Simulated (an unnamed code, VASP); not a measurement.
## ZrS2 in VASP and in the unnamed code

```xyz
3
Lattice="3.5030 0.0000 0.0000 -1.7515 3.0337 0.0000 0.0000 0.0000 32.0000" Properties=species:S:1:pos:R:3 pbc="T T T"
Zr    0.0000    0.0000   16.0000
S     0.0000    2.0225   17.5245
S     1.7515    1.0112   14.4755
```

Change from the starting cell: biaxial strain -0.040, atoms relaxed.

Alike in both runs: functional PBE; dispersion D3(BJ); k mesh 9 × 9 × 1; occupations gaussian, width 0.02 eV; no spin polarisation.

The unnamed code relaxed the structure, and its values are those at the end. VASP's run is a single point on that final structure, the one shown.

```csv
,VASP,unnamed code
version,VASP 6.6.1,unnamed code
potentials or method,"VASP PAW PBE potentials, release 64 (Zr_sv, S), cutoff 400 eV","scalar-relativistic, plane waves, PAW"
valence electrons in the cell,24,24
```

The unnamed code gave:

```
gap on the k mesh at the Fermi level (eV) : 0.59
least direct gap on the mesh (eV)         : 1.54
rms of the force components (eV/Å)        : 0.001
```

Estimate VASP's values.

gap on the k mesh at the Fermi level (eV): 0.59; least direct gap on the mesh (eV): 1.54; rms of the force components (eV/Å): 0.005.

The unnamed code's warnings: stress scf threshold loose, xc potential rough in thin density.

Run times:

- unnamed code: 45 s of wall time on 1 thread (processor not recorded), started by `dft run input.yaml --threads 1 --pin off --max-ram 3072MiB --backend cpu --events-out ev --progress --plain --runs-dir out`.

Each run was timed once on a host shared with other jobs, which can slow it. The unnamed code's time covers its whole relaxation, of 5 steps. The unnamed code was a development build.
